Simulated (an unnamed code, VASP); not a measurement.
One calculation of Al2O3, two programs

```
Al O
1.0
     2.98856    0.00000    0.00000
    -1.49428    2.58817    0.00000
     0.00000    0.00000    8.03072
Al O
2 3
Cartesian
  0.0000 0.0000 2.3441
  0.0000 0.0000 5.6866
  0.0000 1.7254 1.7496
  1.4943 0.8627 6.2811
  0.0000 0.0000 4.0154
```

Alike in both runs: functional PBEsol; k mesh 12 × 12 × 4; no spin polarisation.

The unnamed code relaxed the structure, and its values are those at the end. VASP's run is a single point on that final structure, the one shown.

```csv
,VASP,unnamed code
version,VASP 6.6.1,unnamed code
potentials or method,"VASP PAW PBE potentials, release 64 (Al, O), cutoff 520 eV","plane waves, PAW"
occupations,"gaussian, width 0.01 eV",fixed
valence electrons in the cell,24,24
```

```tsv
	VASP	unnamed code	unnamed code less VASP
pressure (GPa)	0.3	0.0	-0.25
rms of the force components (eV/Å)	0.034	0.001	-0.0327
```

VASP's potentials were made for PBE, not for PBEsol.
